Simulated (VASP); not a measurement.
Wanted: the native input for a VASP 6.6.1 run.

- Task: single point
- Functional: r2SCAN
- Potentials or basis: VASP PAW PBE potentials, release 64 (Hf_pv, Si)
- Cutoff: 550 eV
- k mesh: 10 × 10 × 10
- Occupations: gaussian, width 0.05 eV
- Spin: no spin polarisation
- Dipole correction: no
- Further INCAR settings: ALGO = Normal; EDIFF = 1e-06; NBANDS = 14

Crystal: HfSi.

```
Hf Si
1.0
     3.27335    0.00000    0.00000
     0.00000    3.27335    0.00000
     0.00000    0.00000    3.27335
Hf Si
1 1
Direct
  0.00000 0.00000 0.00000
  0.50000 0.50000 0.50000
```

These files were run (other wordings do the same):

POSCAR

```
HfSi
1.0
    3.2733499874      0.0000000000      0.0000000000
    0.0000000000      3.2733499874      0.0000000000
    0.0000000000      0.0000000000      3.2733499874
Hf Si
1 1
Direct
    0.0000000000      0.0000000000      0.0000000000
    0.5000000000      0.5000000000      0.5000000000
```

INCAR.step1

```
PREC = Accurate
ENCUT = 550
ISMEAR = 0
SIGMA = 0.05
LREAL = False
LASPH = True
NELM = 120
NBANDS = 14
GGA = PE
ALGO = Normal
EDIFF = 1E-5
LWAVE = True
LCHARG = False
GGA_COMPAT = False
```

INCAR.step2

```
PREC = Accurate
ENCUT = 550
EDIFF = 1E-6
ISMEAR = 0
SIGMA = 0.05
LREAL = False
LASPH = True
NELM = 120
ALGO = Normal
ISIF = 2
LWAVE = False
LCHARG = True
METAGGA = R2SCAN
LMIXTAU = True
LELF = True
LVHAR = True
NBANDS = 14
ISTART = 1
GGA_COMPAT = False
```

KPOINTS

```
regular mesh
0
Gamma
  10 10 10
```

Potentials or basis: VASP PAW PBE potentials, release 64 (Hf_pv, Si).

Launch:

```sh
$ cat potpaw_PBE.64/Hf_pv/POTCAR potpaw_PBE.64/Si/POTCAR > POTCAR
$ cp INCAR.step1 INCAR
$ mpirun -np 1 vasp_std > vasp.out
$ cp INCAR.step2 INCAR
$ mpirun -np 1 vasp_std > vasp.out
```

Results of the run:

The pressure is -0.6 GPa and the band gap on the k mesh is zero (bands 7 and 8 overlap by 2.42 eV).

Caveat: the PAW data sets were made with another functional, which shifts forces and pressure a little; spin-orbit coupling is left out, which moves the levels of the heavy elements.

Wall time 2.7 min on 1 thread of Intel(R) Xeon(R) Processor (Emerald Rapids) (shared host), peak memory 0.18 GiB.
